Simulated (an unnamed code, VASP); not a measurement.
**One calculation of MoS2, two programs**

Contents of POSCAR:

```
MoS2
1.0
    3.1710536536      0.0000000000      0.0000000000
   -1.5855268268      2.7462130208      0.0000000000
    0.0000000000      0.0000000000      6.8097212861
Mo S
1 2
Direct
    0.0000000000      0.0000000000      0.0000000000
    0.3333333333      0.6666666667      0.2285695381
    0.3333333333      0.6666666667      0.7714304619
```

INCAR.step1

```
PREC = Accurate ; ENCUT = 520
EDIFF = 1E-5 ; ISMEAR = 0
SIGMA = 0.01 ; LREAL = False
LASPH = True ; NELM = 80
ALGO = Normal ; ISIF = 2
LWAVE = True ; LCHARG = False
GGA = PE ; NBANDS = 20
```

File INCAR.step2:

```
PREC = Accurate ; ENCUT = 520
EDIFF = 1E-6 ; ISMEAR = 0
SIGMA = 0.01 ; LREAL = False
LASPH = True ; NELM = 80
ALGO = Normal ; ISIF = 2
LWAVE = False ; LCHARG = False
GGA = PE ; LHFCALC = True
AEXX = 0.35 ; HFSCREEN = 0.2078
PRECFOCK = Normal ; ISTART = 1
NBANDS = 20
```

Contents of KPOINTS:

```
regular mesh
0
Gamma
  6 6 2
```

Input for the unnamed code:

```yaml
crystal:
  lattice:
    - [3.1710536536, 0.0, 0.0]
    - [-1.5855268268, 2.7462130208, 0.0]
    - [0.0, 0.0, 6.8097212861]
  atoms:
    - { symbol: Mo, position: [0.0, 0.0, 0.0] }
    - { symbol: S, position: [0.3333333333, 0.6666666667, 0.2285695381] }
    - { symbol: S, position: [0.3333333333, 0.6666666667, 0.7714304619] }
kpoints:
  mp_grid: { grid: [6, 6, 2] }
hamiltonian:
  xc:
    exchange: pbe
    correlation: pbe
    exx: { coeff: 0.35, omega: 0.2078 }
scf:
  occupations: { method: fixed }
  n_extra_bands: 4
output:
  forces: true
  stress: true
  eigenvalues: true
```

Alike in both runs: task single point; functional PBE-based screened hybrid with a share of 0.35 of exact exchange and HFSCREEN = 0.2078; k mesh 6 × 6 × 2; no spin polarisation.

```csv
,VASP,unnamed code
version,VASP 6.6.1,unnamed code
potentials or method,"VASP PAW PBE potentials, release 64 (Mo_sv, S)",plane waves
plane-wave cutoff (eV),520,420
occupations,"gaussian, width 0.01 eV",fixed
valence electrons in the cell,26,26
```

```csv
,VASP,unnamed code,unnamed code less VASP
gap on the k mesh at the Fermi level (eV),1.99,1.97,-0.018
pressure (GPa),-4.1,-3.9,+0.23
"traceless stress, the component that is largest in VASP (GPa)",0.63,0.74,+0.110
rms of the force components (eV/Å),0.297,0.282,-0.0155
```

VASP's potentials were made for PBE, not for PBE-based screened hybrid. Atom by atom the forces differ by 0.016 eV/Å (rms over components). The unnamed code's warnings: stress exchange threshold loose, stress scf threshold loose.

The k mesh is coarse, so the values compare programs but aren't converged.

Cost of the runs:

|  | unnamed code | VASP |
| --- | --- | --- |
| wall time | 18 s | not given |
| run on | 4 threads | 1 core |
| processor | Arm Neoverse N1 | Intel Xeon 8259CL |
| launch command | `dft run input.yaml --threads 4 --pin off --max-ram 4608MiB --backend cpu --events-out ev --progress --plain --runs-dir out` | `mpirun -np 1 vasp_std > vasp.out` |

Each time is that of a single run on a shared host, so it is rough. A run may also have computed things that aren't shown. The unnamed code was a development build.
